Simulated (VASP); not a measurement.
# CoSn (P6/mmm) in VASP: notebook

The runs below take CoSn through single point, with PBE.

Program: VASP 6.6.1. These are calculated values, not measurements. Logs are shortened: lines on timing, memory, paths and dates and some standing lists are left out, and cuts for length are marked.

## 1. The cell of the first run

Symmetry: P6/mmm, No. 191, hexagonal system. Conventional cell: a = 5.296 Å, b = 5.296 Å, c = 4.231 Å, α = 90.00°, β = 90.00°, γ = 120.00°. Co (site symmetry mmm) has 6 Sn at 2.61 to 2.65 Å and 4 Co at 2.65 Å within 3.4 Å. Sn (site symmetry -6m2) has 6 Co at 2.61 Å and 3 Sn at 3.06 Å within 3.4 Å. Sn (site symmetry 6/mmm) has 6 Co at 2.65 Å within 3.5 Å.

## 2. Single point, PBE

The input, INCAR:

```
SYSTEM = CoSn
PREC = Accurate
ENCUT = 520
EDIFF = 1E-7
ISMEAR = 0
SIGMA = 0.05
LREAL = .False.
LASPH = .True.
NELM = 60
ALGO = Fast
ISIF = 2
LWAVE = .False.
LCHARG = .False.
GGA = PE
NBANDS = 44
```

The input, KPOINTS:

```
Automatic mesh
0
Gamma
  10 10 10
  0 0 0
```

The input, POSCAR:

```
CoSn
1.0
    5.2956988397      0.0000000000      0.0000000000
   -2.6478494199      4.5862097260      0.0000000000
    0.0000000000      0.0000000000      4.2312003012
Co Sn
3 3
Direct
    0.0000000000      0.5000000000      0.0000000000
    0.5000000000      0.5000000000      0.0000000000
    0.5000000000      0.0000000000      0.0000000000
    0.6666666667      0.3333333333      0.5000000000
    0.3333333333      0.6666666667      0.5000000000
    0.0000000000      0.0000000000      0.0000000000
```

Potentials or basis: VASP PAW PBE potentials, release 64 (Co, Sn_d).

Command:

```console
$ cat potpaw_PBE.64/Co/POTCAR potpaw_PBE.64/Sn_d/POTCAR > POTCAR
$ mpirun -np 1 vasp_std > vasp.out
```

OUTCAR:

```text
SYSTEM = CoSn
   PREC = Accurate
   ENCUT = 520
   EDIFF = 1E-7
   ISMEAR = 0
   LREAL = .False.
   LASPH = .True.
   NELM = 60
   ISIF = 2
   GGA = PE

 ion  position               nearest neighbor table
   1  0.000  0.500  0.000-   4 2.61   5 2.61   4 2.61   5 2.61   3 2.65   3 2.65   2 2.65   2 2.65
                             6 2.65   6 2.65
   2  0.500  0.500  0.000-   4 2.61   5 2.61   4 2.61   5 2.61   6 2.65   6 2.65   1 2.65   1 2.65
                             3 2.65   3 2.65
   3  0.500  0.000  0.000-   4 2.61   5 2.61   4 2.61   5 2.61   1 2.65   1 2.65   6 2.65   6 2.65
                             2 2.65   2 2.65
   4  0.667  0.333  0.500-   1 2.61   1 2.61   3 2.61   3 2.61   2 2.61   2 2.61   5 3.06   5 3.06
                             5 3.06   6 3.72   6 3.72   6 3.72   6 3.72   6 3.72   6 3.72
   5  0.333  0.667  0.500-   1 2.61   1 2.61   3 2.61   3 2.61   2 2.61   2 2.61   4 3.06   4 3.06
                             4 3.06   6 3.72   6 3.72   6 3.72   6 3.72   6 3.72   6 3.72
   6  0.000  0.000  0.000-   2 2.65   2 2.65   3 2.65   3 2.65   1 2.65   1 2.65   5 3.72   4 3.72
                             5 3.72   4 3.72   4 3.72   5 3.72   5 3.72   4 3.72   5 3.72   5 3.72

  LATTYP: Found a hexagonal cell.
 ALAT       =     5.2956988397
 C/A-ratio  =     0.7989880900

  Lattice vectors:

 A1 = (   5.2956988397,   0.0000000000,   0.0000000000)
 A2 = (  -2.6478494199,   4.5862097260,   0.0000000000)
 A3 = (   0.0000000000,   0.0000000000,   4.2312003012)

Analysis of symmetry for initial positions (statically):
=====================================================================
 Subroutine PRICEL returns:
 Original cell was already a primitive cell.

 Routine SETGRP: Setting up the symmetry group for a
 hexagonal supercell.

 Subroutine GETGRP returns: Found 24 space group operations
 (whereof 24 operations were pure point group operations)
 out of a pool of 24 trial point group operations.

The static configuration has the point symmetry D_6h.

Analysis of symmetry for dynamics (positions and initial velocities):
=====================================================================
 Subroutine PRICEL returns:
 Original cell was already a primitive cell.

 Routine SETGRP: Setting up the symmetry group for a
 hexagonal supercell.

 Subroutine GETGRP returns: Found 24 space group operations
 (whereof 24 operations were pure point group operations)
 out of a pool of 24 trial point group operations.

The dynamic configuration has the point symmetry D_6h.

[... 111 lines left out ...]
   NFREE  =      0    steps in history (QN), initial steepest desc. (CG)
   ISIF   =      2    stress and relaxation
   ISYM   =      2    0-nonsym 1-usesym 2-fastsym
   POTIM  = 0.5000    time-step for ionic-motion
   TEBEG  =    0.0;   TEEND  =   0.0 temperature during run
   PSTRESS=    0.0 pullay stress
   NELECT =      69.0000    total number of electrons
   NUPDOWN=      -1.0000    fix difference up-down
   EMIN   =  10.00;   EMAX   =-10.00  energy-range for DOS
   EFERMI =   0.00;   METHOD = LEGACY
   ISMEAR =     0;   SIGMA  =   0.05  broadening in eV -4-tet -1-fermi 0-gaus
   EFERMI_NEDOS =   21; number of points for ismear=-14 and -15
   IALGO  =     68    algorithm
   IMIX   =      4    mixing-type and parameters
     AMIX     =   0.40;   BMIX     =  1.00
     AMIX_MAG =   1.60;   BMIX_MAG =  1.00
  volume/ion in A,a.u.               =      17.13       115.58
  Fermi-wavevector in a.u.,A,eV,Ry     =   1.433544  2.709005 27.960619  2.055048
  Thomas-Fermi vector in A             =   2.553050
   LORBIT       =      0    0 simple, 1 ext, 2 COOP (PROOUT), +10 PAW based schemes
   GGA     = PE    functional components
   LHFCALC =     F    Hartree Fock is set to
   AEXX    =    0.0000 exact exchange contribution
   IVDW    =     0    specifies the selected vdW correction
   LEPSILON=     F    determine dielectric tensor
   LRPA    =     F    only Hartree local field effects (RPA)
 non-spin polarized calculation
 RMM-DIIS sequential band-by-band and
 Gauss-broadening in eV      SIGMA  =   0.05
  energy-cutoff  :      520.00
  volume of cell :      102.76
 maximum number of plane-waves:      2788
 NGX is ok and might be reduce to    40

 number of electron      69.0000014 magnetization

 Free energy of the ion-electron system (eV)
  ---------------------------------------------------
  ext. energy  EPLUGINS =         0.00000000
  ---------------------------------------------------
  free energy    TOTEN  =       -33.25280008 eV

  energy without entropy =      -33.25107708  energy(sigma->0) =      -33.25193858

 E-fermi :   9.7528     XC(G=0): -11.7049

 val. band max:        9.7424367541   @ k =   0.2000   0.2000   0.3000
 cond. band min:       9.7752563685   @ k =   0.0000   0.0000   0.4000
 fundamental gap:      0.0328196144
 Fermi energy:         9.7527850446

 k-point     1 :       0.0000    0.0000    0.0000
  band No.  band energies     occupation
      1     -11.7548      2.00000
      2     -11.6427      2.00000
      3     -11.6427      2.00000
      4     -11.6229      2.00000
      5     -11.6229      2.00000
      6     -11.5203      2.00000
[... 1117 lines left out ...]
     43      14.7560      0.00000
     44      16.1293      0.00000

 [... further k-points ...]

------------------------ aborting loop because EDIFF is reached ----------------------------------------

  FORCE on cell =-STRESS in cart. coord.  units (eV):
  Direction    XX          YY          ZZ          XY          YZ          ZX
  --------------------------------------------------------------------------------------
  -------------------------------------------------------------------------------------
  Total       -0.0106316     -0.0106316     -0.0801162      0.0000000      0.0000000      0.0000000
  in kB       -0.1657562     -0.1657562     -1.2490791      0.0000000      0.0000000      0.0000000
  external PRESSURE =      -0.5268639 kB  Pullay stress =       0.0000000 kB

 VOLUME and BASIS-vectors are now :
 -----------------------------------------------------------------------------
  energy-cutoff  :      520.00
  volume of cell :      102.76
      direct lattice vectors                 reciprocal lattice vectors
     5.295698840  0.000000000  0.000000000     0.188832490  0.109022489  0.000000000
    -2.647849420  4.586209726  0.000000000     0.000000000  0.218044978  0.000000000
     0.000000000  0.000000000  4.231200301     0.000000000  0.000000000  0.236339556

 POSITION                                       TOTAL-FORCE (eV/Angst)
 -----------------------------------------------------------------------------------
     -1.32392      2.29310      0.00000        -0.000000      0.000000      0.000000
      1.32392      2.29310      0.00000        -0.000000      0.000000      0.000000
      2.64785      0.00000      0.00000        -0.000000      0.000000      0.000000
      2.64785      1.52874      2.11560        -0.000000      0.000000     -0.000000
     -0.00000      3.05747      2.11560         0.000000      0.000000      0.000000
      0.00000      0.00000      0.00000        -0.000000      0.000000      0.000000
 -----------------------------------------------------------------------------------
    total drift:                               -0.000000      0.000000     -0.000000

  FREE ENERGIE OF THE ION-ELECTRON SYSTEM (eV)
  ---------------------------------------------------
  free  energy   TOTEN  =       -33.2528000806 eV

  energy  without entropy=      -33.2510770791  energy(sigma->0) =      -33.25193858
```

OSZICAR:

```text
N       E                     dE             d eps       ncg     rms          rms(c)
DAV:   1     0.693241426311E+03    0.69324E+03   -0.31435E+04  7452   0.248E+03
DAV:   2     0.723126666862E+02   -0.62093E+03   -0.60237E+03  7392   0.603E+02
DAV:   3    -0.302996194221E+02   -0.10261E+03   -0.99498E+02  7528   0.223E+02
DAV:   4    -0.356345423703E+02   -0.53349E+01   -0.52903E+01  8436   0.566E+01
DAV:   5    -0.357971866270E+02   -0.16264E+00   -0.16257E+00  9996   0.905E+00    0.143E+01
RMM:   6    -0.374630190801E+02   -0.16658E+01   -0.28202E+01  7923   0.357E+01    0.157E+01
RMM:   7    -0.335297070417E+02    0.39333E+01   -0.86319E+00  7920   0.218E+01    0.443E+00
RMM:   8    -0.332478455382E+02    0.28186E+00   -0.79958E-01  8420   0.489E+00    0.758E-01
RMM:   9    -0.332514402339E+02   -0.35947E-02   -0.14397E-01 10477   0.213E+00    0.282E-01
RMM:  10    -0.332524126406E+02   -0.97241E-03   -0.27871E-02 11503   0.906E-01    0.167E-01
RMM:  11    -0.332526197642E+02   -0.20712E-03   -0.50572E-03 11591   0.458E-01    0.970E-02
RMM:  12    -0.332527633602E+02   -0.14360E-03   -0.15223E-03 12817   0.194E-01    0.317E-02
RMM:  13    -0.332527952507E+02   -0.31890E-04   -0.29554E-04 13051   0.783E-02    0.172E-02
RMM:  14    -0.332527977225E+02   -0.24718E-05   -0.54617E-05 11819   0.395E-02    0.709E-03
RMM:  15    -0.332527996716E+02   -0.19491E-05   -0.20041E-05 13103   0.202E-02    0.258E-03
RMM:  16    -0.332528001008E+02   -0.42921E-06   -0.45653E-06 11052   0.918E-03    0.178E-03
RMM:  17    -0.332528000600E+02    0.40821E-07   -0.12645E-06  8368   0.507E-03    0.767E-04
RMM:  18    -0.332528000806E+02   -0.20676E-07   -0.48921E-07  5808   0.335E-03
   1 F= -.33252800E+02 E0= -.33251939E+02  d E =-.172300E-02
```

It took 4.1 min on 1 thread of AMD EPYC 9R45 (Zen 5), shared host; peak memory 0.4 GiB.

What came out:

```yaml
Free_energy: -33.2528 eV
Pressure: -0.1 GPa
Band_gap_on_the_k_mesh: zero (an odd number of electrons rules out a gap without spin polarisation)
```

Levels at points of the mesh, in eV from the Fermi level:
```csv
k point,band 32,band 33,band 34,band 35,band 36,band 37
"(0.00, 0.00, 0.00)",-0.42,-0.39,-0.39,0.52,0.59,1.36
"(0.50, 0.00, 0.00)",-0.40,-0.39,0.72,1.01,1.64,1.78
"(0.00, 0.00, 0.50)",-0.49,-0.47,-0.47,-0.38,-0.38,-0.12
"(0.50, 0.00, 0.50)",-0.67,-0.47,-0.42,-0.38,-0.13,0.44
```

Caveat: spin-orbit coupling is left out, which moves the levels of the heavy elements; the run has no spin polarisation.

(Continued in part 2 of 2.)

The gap in the log of VASP goes by the Fermi energy; the results here count the filled bands.